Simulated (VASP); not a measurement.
# W (a cell with a defect) in VASP: a series of runs

The runs below take W (a cell with a defect) through single point, with PBEsol.

All numbers are computed with VASP 6.6.1; they aren't measurements. Logs are shortened: lines on timing, memory, paths and dates and some standing lists are left out, and cuts for length are marked.

### 1 The cell of the first run

The cell holds a defect, 17 atoms: a = 6.320 Å, b = 6.320 Å, c = 6.320 Å, α = 90.00°, β = 90.00°, γ = 90.00°.

### 2 Single point, PBEsol

The input, INCAR:

```
  PREC = Accurate
  ENCUT = 520
  EDIFF = 1E-6
  ISMEAR = -1
  SIGMA = 0.1
  LREAL = Auto
  LASPH = True
  NELM = 60
  ALGO = Normal
  ISIF = 2
  LWAVE = False
  LCHARG = False
  GGA = PS
  NBANDS = 133
```

The input, KPOINTS:

```
regular mesh
0
Gamma
  2 2 2
```

The input, POSCAR:

```
W
1.0
    6.3200000000      0.0000000000      0.0000000000
    0.0000000000      6.3200000000      0.0000000000
    0.0000000000      0.0000000000      6.3200000000
W
17
Direct
    0.0412974684     -0.0027531646     -0.0239873418
    0.5422943038     -0.0013132911     -0.0762816456
    0.0444303797      0.5172310127     -0.0221044304
   -0.0530854430      0.0492246835      0.5063132911
    0.3107753165      0.2515189873      0.2120411392
    0.5540189873      0.4684335443     -0.0793196203
    0.5311550633     -0.0188449367      0.4406329114
    0.7890822785      0.2449367089      0.1979430380
    0.0207278481      0.4606803797      0.4737816456
    0.1589873418      0.8192721519      0.3484335443
    0.2840506329      0.2337974684      0.7005854430
    0.5486550633      0.4867563291      0.4524525316
    0.7947626582      0.7434968354      0.2113607595
    0.7791772152      0.2652215190      0.7465348101
    0.2939398734      0.7455537975      0.7295411392
    0.7927848101      0.7422151899      0.7313291139
    0.4002215190      0.7006645570      0.1306012658
```

Potentials or basis: VASP PAW PBE potentials, release 64 (W_sv).

Launch:

```console
> cat potpaw_PBE.64/W_sv/POTCAR > POTCAR
> mpirun -np 1 vasp_std > vasp.out
```

OUTCAR:

```text
PREC = Accurate
   ENCUT = 520
   EDIFF = 1E-6
   ISMEAR = -1
   LREAL = Auto
   LASPH = True
   NELM = 60
   ISIF = 2
   GGA = PS

 ion  position               nearest neighbor table
   1  0.041  0.997  0.976-   8 2.64  13 2.69  10 2.71  16 2.73  15 2.74  11 2.76   5 2.78  14 2.78
                             3 3.03   4 3.05  17 3.10   2 3.17   2 3.18   3 3.29   4 3.42
   2  0.542  0.999  0.924-  17 2.46  14 2.52  15 2.56  16 2.57  11 2.62   8 2.80   5 2.83  13 2.91
                             6 2.97   7 3.06   1 3.17   1 3.18   7 3.27   6 3.35
   3  0.044  0.517  0.978-  13 2.59  16 2.64  15 2.65  17 2.71  14 2.74   8 2.74   5 2.80  11 2.93
                             1 3.03  10 3.11   6 3.14   9 3.16   9 3.21   6 3.26   1 3.29
   4  0.947  0.049  0.506-  10 2.21  14 2.30   8 2.51  16 2.60   9 2.65   7 2.69  11 2.72  13 2.85
                             1 3.05   5 3.22  15 3.24   1 3.42
   5  0.311  0.252  0.212-  12 2.60   7 2.64   6 2.76   1 2.78   3 2.80   9 2.80   2 2.83  17 2.94
                            10 3.02   8 3.02  11 3.09   4 3.22  11 3.24   8 3.30
   6  0.554  0.468  0.921-  17 2.20  14 2.21  16 2.59  11 2.65  15 2.69   8 2.70   5 2.76  13 2.95
                            12 2.96   2 2.97   3 3.14   3 3.26   2 3.35  12 3.36
   7  0.531  0.981  0.441-  10 2.63   5 2.64  13 2.67   4 2.69  17 2.77  11 2.77   8 2.79  15 2.79
                            16 2.90   2 3.06  14 3.07  12 3.13  12 3.20   2 3.27
   8  0.789  0.245  0.198-   4 2.51   1 2.64   9 2.65  12 2.69   6 2.70   3 2.74   7 2.79   2 2.80
                            14 2.86   5 3.02  13 3.15  13 3.17   5 3.30  14 3.47
   9  0.021  0.461  0.474-  10 2.55  14 2.61  11 2.62   4 2.65   8 2.65   5 2.80  16 2.81  13 2.83
                            15 2.97  12 2.99   3 3.16   3 3.21  12 3.34
  10  0.159  0.819  0.348-  17 2.19   4 2.21  13 2.51   9 2.55  15 2.60   7 2.63   1 2.71   5 3.02
                             3 3.11  12 3.30  16 3.38
  11  0.284  0.234  0.701-   2 2.62   9 2.62   6 2.65   4 2.72   1 2.76   7 2.77  12 2.79   3 2.93
                            15 3.09   5 3.09  14 3.15  14 3.21   5 3.24  15 3.24
  12  0.549  0.487  0.452-   5 2.60  17 2.62   8 2.69  13 2.72  14 2.75  11 2.79  16 2.84  15 2.89
                             6 2.96   9 2.99   7 3.13   7 3.20  10 3.30   9 3.34   6 3.36
  13  0.795  0.743  0.211-  10 2.51  17 2.56   3 2.59   7 2.67   1 2.69  12 2.72   9 2.83   4 2.85
                             2 2.91   6 2.95  16 3.03   8 3.15   8 3.17  16 3.29
  14  0.779  0.265  0.747-   6 2.21   4 2.30   2 2.52   9 2.61   3 2.74  12 2.75   1 2.78   8 2.86
                            16 3.02   7 3.07  11 3.15  11 3.21  16 3.31   8 3.47
  15  0.294  0.746  0.730-   2 2.56  10 2.60  17 2.64   3 2.65   6 2.69   1 2.74   7 2.79  12 2.89
                             9 2.97  11 3.09  16 3.15  16 3.17   4 3.24  11 3.24
  16  0.793  0.742  0.731-   2 2.57   6 2.59   4 2.60   3 2.64   1 2.73   9 2.81  12 2.84   7 2.90
                            14 3.02  13 3.03  15 3.15  15 3.17  13 3.29  14 3.31  10 3.38
  17  0.400  0.701  0.131-  10 2.19   6 2.20   2 2.46  13 2.56  12 2.62  15 2.64   3 2.71   7 2.77
                             5 2.94   1 3.10

  LATTYP: Found a simple cubic cell.
 ALAT       =     6.3200000000

  Lattice vectors:

 A1 = (   6.3200000000,   0.0000000000,   0.0000000000)
 A2 = (   0.0000000000,   6.3200000000,   0.0000000000)
 A3 = (   0.0000000000,   0.0000000000,   6.3200000000)

Analysis of symmetry for initial positions (statically):
=====================================================================
 Subroutine PRICEL returns:
 Original cell was already a primitive cell.

 Routine SETGRP: Setting up the symmetry group for a
 simple cubic supercell.

 Subroutine GETGRP returns: Found  1 space group operations
 (whereof  1 operations were pure point group operations)
 out of a pool of 48 trial point group operations.

The static configuration has the point symmetry C_1 .

Analysis of symmetry for dynamics (positions and initial velocities):
=====================================================================
 Subroutine PRICEL returns:
 Original cell was already a primitive cell.

 Routine SETGRP: Setting up the symmetry group for a
 simple cubic supercell.

 Subroutine GETGRP returns: Found  1 space group operations
 (whereof  1 operations were pure point group operations)
 out of a pool of 48 trial point group operations.

The dynamic configuration has the point symmetry C_1 .

 Subroutine INISYM returns: Found  1 space group operations
 (whereof  1 operations are pure point group operations),
 and found     1 'primitive' translations

----------------------------------------------------------------------------------------

                                     Primitive cell

  volume of cell :     252.4360

  direct lattice vectors                    reciprocal lattice vectors
     6.320000000  0.000000000  0.000000000     0.158227848  0.000000000  0.000000000
     0.000000000  6.320000000  0.000000000     0.000000000  0.158227848  0.000000000
     0.000000000  0.000000000  6.320000000     0.000000000  0.000000000  0.158227848

  length of vectors
     6.320000000  6.320000000  6.320000000     0.158227848  0.158227848  0.158227848

  position of ions in fractional coordinates (direct lattice)
     0.041297468  0.997246835  0.976012658
     0.542294304  0.998686709  0.923718354
     0.044430380  0.517231013  0.977895570
     0.946914557  0.049224684  0.506313291
     0.310775316  0.251518987  0.212041139
     0.554018987  0.468433544  0.920680380
[... 9 lines left out ...]
     0.792784810  0.742215190  0.731329114
     0.400221519  0.700664557  0.130601266

  ion indices of the primitive-cell ions
   primitive index   ion index
                 1           1
                 2           2
                 3           3
                 4           4
                 5           5
                 6           6
[... 9 lines left out ...]
                16          16
                17          17

----------------------------------------------------------------------------------------

 KPOINTS: regular mesh

Automatic generation of k-mesh.
 Grid dimensions read from file:
 generate k-points for:    2    2    2

 Generating k-lattice:

  Cartesian coordinates                     Fractional coordinates (reciprocal lattice)
     0.079113924  0.000000000  0.000000000     0.500000000  0.000000000  0.000000000
     0.000000000  0.079113924  0.000000000     0.000000000  0.500000000  0.000000000
     0.000000000  0.000000000  0.079113924     0.000000000  0.000000000  0.500000000

  Length of vectors
     0.079113924  0.079113924  0.079113924

  Shift w.r.t. Gamma in fractional coordinates (k-lattice)
     0.000000000  0.000000000  0.000000000

 Subroutine IBZKPT returns following result:
 ===========================================

 Found      8 irreducible k-points:

 Following reciprocal coordinates:
            Coordinates               Weight
  0.000000  0.000000  0.000000      1.000000
  0.500000  0.000000  0.000000      1.000000
  0.000000  0.500000  0.000000      1.000000
  0.000000  0.000000  0.500000      1.000000
  0.500000  0.500000  0.000000      1.000000
  0.000000  0.500000  0.500000      1.000000
  0.500000  0.000000  0.500000      1.000000
  0.500000  0.500000  0.500000      1.000000
   k-points           NKPTS =      8   k-points in BZ     NKDIM =      8   number of bands    NBANDS=    133
   number of dos      NEDOS =    301   number of ions     NIONS =     17
   total plane-waves  NPLWV = 110592
   dimension x,y,z NGX =    48 NGY =   48 NGZ =   48
   dimension x,y,z NGXF=    96 NGYF=   96 NGZF=   96
   ions per type =              17
   NGX,Y,Z   is equivalent  to a cutoff of  12.63, 12.63, 12.63 a.u.
   NGXF,Y,Z  is equivalent  to a cutoff of  25.25, 25.25, 25.25 a.u.
 SYSTEM =  unknown system
   PREC   = accura    normal or accurate (medium, high low for compatibility)
   ISTART =      0    job   : 0-new  1-cont  2-samecut
   ICHARG =      2    charge: 1-file 2-atom 10-const
   ISPIN  =      1    spin polarized calculation?
   LNONCOLLINEAR =      F non collinear calculations
   LSORBIT =      F    spin-orbit coupling
   LASPH  =      T    aspherical Exc in radial PAW
   ENCUT  =  520.0 eV  38.22 Ry    6.18 a.u.  11.75 11.75 11.75*2*pi/ulx,y,z
   NELM   =     60;   NELMIN=  2; NELMDL= -5     # of ELM steps
   EDIFF  = 0.1E-05   stopping-criterion for ELM
   LREAL  =      T    real-space projection
   EDIFFG = 0.1E-04   stopping-criterion for IOM
   NSW    =      0    number of steps for IOM
   IBRION =     -1    ionic relax: 0-MD 1-quasi-New 2-CG
   NFREE  =      0    steps in history (QN), initial steepest desc. (CG)
   ISIF   =      2    stress and relaxation
   ISYM   =      2    0-nonsym 1-usesym 2-fastsym
   POTIM  = 0.5000    time-step for ionic-motion
   TEBEG  =    0.0;   TEEND  =   0.0 temperature during run
   PSTRESS=    0.0 pullay stress
   NELECT =     238.0000    total number of electrons
   NUPDOWN=      -1.0000    fix difference up-down
   EMIN   =  10.00;   EMAX   =-10.00  energy-range for DOS
   EFERMI =   0.00;   METHOD = LEGACY
   ISMEAR =    -1;   SIGMA  =   0.10  broadening in eV -4-tet -1-fermi 0-gaus
   EFERMI_NEDOS =   21; number of points for ismear=-14 and -15
   IALGO  =     38    algorithm
   IMIX   =      4    mixing-type and parameters
     AMIX     =   0.40;   BMIX     =  1.00
     AMIX_MAG =   1.60;   BMIX_MAG =  1.00
  volume/ion in A,a.u.               =      14.85       100.21
  Fermi-wavevector in a.u.,A,eV,Ry     =   1.605277  3.033534 35.061061  2.576915
  Thomas-Fermi vector in A             =   2.701649
   LORBIT       =      0    0 simple, 1 ext, 2 COOP (PROOUT), +10 PAW based schemes
   GGA     = PS    functional components
   LHFCALC =     F    Hartree Fock is set to
   AEXX    =    0.0000 exact exchange contribution
   IVDW    =     0    specifies the selected vdW correction
   LEPSILON=     F    determine dielectric tensor
   LRPA    =     F    only Hartree local field effects (RPA)
 non-spin polarized calculation
  energy-cutoff  :      520.00
  volume of cell :      252.44
 maximum number of plane-waves:      6859
 NGX is ok and might be reduce to    48

 number of electron     238.0000004 magnetization

 Free energy of the ion-electron system (eV)
  ---------------------------------------------------
  ext. energy  EPLUGINS =         0.00000000
  ---------------------------------------------------
  free energy    TOTEN  =      -220.14289741 eV

  energy without entropy =     -219.83880901  energy(sigma->0) =     -219.99085321

 E-fermi :  12.1482     XC(G=0): -14.0728

 val. band max:       12.1315585952   @ k =   0.0000   0.5000   0.5000
 cond. band min:      12.1616055433   @ k =   0.5000   0.5000   0.5000
 fundamental gap:      0.0300469481
 Fermi energy:        12.1481872520

 k-point     1 :       0.0000    0.0000    0.0000
  band No.  band energies     occupation
      1     -61.9009      2.00000
      2     -61.7891      2.00000
      3     -61.7611      2.00000
      4     -61.7274      2.00000
      5     -61.7034      2.00000
      6     -61.6879      2.00000
[... 123 lines left out ...]
    130      13.8651      0.00000
    131      13.9335      0.00000

 k-point     2 :       0.5000    0.0000    0.0000
  band No.  band energies     occupation
      1     -61.8693      2.00000
      2     -61.8136      2.00000
      3     -61.7604      2.00000
      4     -61.7380      2.00000
      5     -61.7065      2.00000
      6     -61.6964      2.00000
[... 927 lines left out ...]
    130      14.0504      0.00000
    131      14.0553      0.00000
 [bands above 131 left out]

------------------------ aborting loop because EDIFF is reached ----------------------------------------

  FORCE on cell =-STRESS in cart. coord.  units (eV):
  Direction    XX          YY          ZZ          XY          YZ          ZX
  --------------------------------------------------------------------------------------
  -------------------------------------------------------------------------------------
  Total       61.0652469     59.6357529     59.7160903    -16.1464053     12.9840371    -22.0552421
  in kB      387.5729556    378.5001487    379.0100395   -102.4790753     82.4079469   -139.9816719
  external PRESSURE =     381.6943813 kB  Pullay stress =       0.0000000 kB

 VOLUME and BASIS-vectors are now :
 -----------------------------------------------------------------------------
  energy-cutoff  :      520.00
  volume of cell :      252.44
      direct lattice vectors                 reciprocal lattice vectors
     6.320000000  0.000000000  0.000000000     0.158227848  0.000000000  0.000000000
     0.000000000  6.320000000  0.000000000     0.000000000  0.158227848  0.000000000
     0.000000000  0.000000000  6.320000000     0.000000000  0.000000000  0.158227848

 POSITION                                       TOTAL-FORCE (eV/Angst)
 -----------------------------------------------------------------------------------
      0.26100      6.30260      6.16840         0.720016      0.766644     -0.741601
      3.42730      6.31170      5.83790         1.048156      1.692130      2.319478
      0.28080      3.26890      6.18030         0.636467     -2.042679     -0.347539
      5.98450      0.31110      3.19990         0.858000      0.320246      0.325793
      1.96410      1.58960      1.34010        -1.898463     -1.252438     -0.464160
      3.50140      2.96050      5.81870        -0.948190     -0.985260      0.743664
[... 9 lines left out ...]
      5.01040      4.69080      4.62200         0.088692     -0.230077     -2.323994
      2.52940      4.42820      0.82540        -1.756845      1.236527      1.137179
 -----------------------------------------------------------------------------------
    total drift:                               -0.000283      0.013589      0.006233

  FREE ENERGIE OF THE ION-ELECTRON SYSTEM (eV)
  ---------------------------------------------------
  free  energy   TOTEN  =      -220.1428974091 eV

  energy  without entropy=     -219.8388090099  energy(sigma->0) =     -219.99085321
```

Wall time 6.5 min (1 thread of Intel Xeon Platinum 8488C (Sapphire Rapids), shared host); peak memory 0.41 GiB.

What came out:

```
Free energy            : -220.1429 eV
Pressure               : 38.2 GPa
Largest force          : 3.783 eV/Å
Band gap on the k mesh : zero (bands 119 and 120 overlap by 0.42 eV)
```

Forces on the atoms (eV/Å):
```
W    0.720  0.767 -0.742
W    1.048  1.692  2.319
W    0.636 -2.043 -0.348
W    0.858  0.320  0.326
W   -1.898 -1.252 -0.464
W   -0.948 -0.985  0.744
W    0.851  0.879  1.254
W   -0.697  0.521 -0.333
W    1.415  1.038  0.204
W    0.597 -0.373  1.234
W   -0.288  0.396  0.181
W   -0.861  0.306  1.182
W   -0.720 -0.050  0.386
W    2.290 -1.461 -2.633
W   -1.335 -0.760 -2.124
W    0.089 -0.230 -2.324
W   -1.757  1.237  1.137
```

Caveat: the k points lie up to 0.50 Å⁻¹ apart; the PAW data sets were made with another functional, which shifts forces and pressure a little; spin-orbit coupling is left out, which moves the levels of the heavy elements.

(Part 1 of 2 ends here.)

The gap in the log of VASP goes by the Fermi energy; the results here count the filled bands.